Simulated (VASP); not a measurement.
Here is a VASP 6.6.1 calculation.

Contents of INCAR:

```
SYSTEM = Ge
PREC = Accurate
ENCUT = 520
EDIFF = 1E-7
ISMEAR = 0
SIGMA = 0.15
LREAL = .FALSE.
LASPH = .TRUE.
NELM = 60
ALGO = Normal
ISIF = 2
LWAVE = .FALSE.
LCHARG = .FALSE.
GGA = PS
NBANDS = 21
```

Contents of KPOINTS:

```
Automatic mesh
0
G
  18 18 10
  0 0 0
```

Contents of POSCAR:

```
Ge
1.0
    1.4880529250     -2.5946896100      0.0000000000
    1.4880529250      2.5946896100      0.0000000000
    0.0000000000      0.0000000000      4.7275957900
Ge
2
Direct
    0.7821741359      0.2178258641      0.1865427982
    0.3334466300      0.6665533700      0.7500000000
```

Potentials or basis: VASP PAW PBE potentials, release 64 (Ge_d).

Launch:

```console
$ cat potpaw_PBE.64/Ge_d/POTCAR > POTCAR
$ mpirun -np 1 vasp_std > vasp.out
```

Problem. What does it give for the largest force?

Solution. 1.223 eV/Å.

Problem. Estimate the pressure.

Solution. 4.6 GPa.

Problem. Predict the band gap on the k mesh.

Solution. Zero (bands 14 and 15 overlap by 8.91 eV).

Forces in eV/Å, atoms in the order of the input:
```
Ge   0.000  0.094  1.219
Ge   0.000 -0.094 -1.219
```

Caveat: the cell differs from its parent crystal (atom 1 (Ge) moved by (-0.600, -0.300) A along y and z); the stress differs along the axes, from -0 to 8 GPa; the PAW data sets were made with another functional, which shifts forces and pressure a little.

Run time: the PBEsol single point behind this (2 atoms in its input) took 8.3 min (wall time) on one MPI rank of Intel Xeon Platinum 8375C (Ice Lake). The host was shared, so the time is rough.
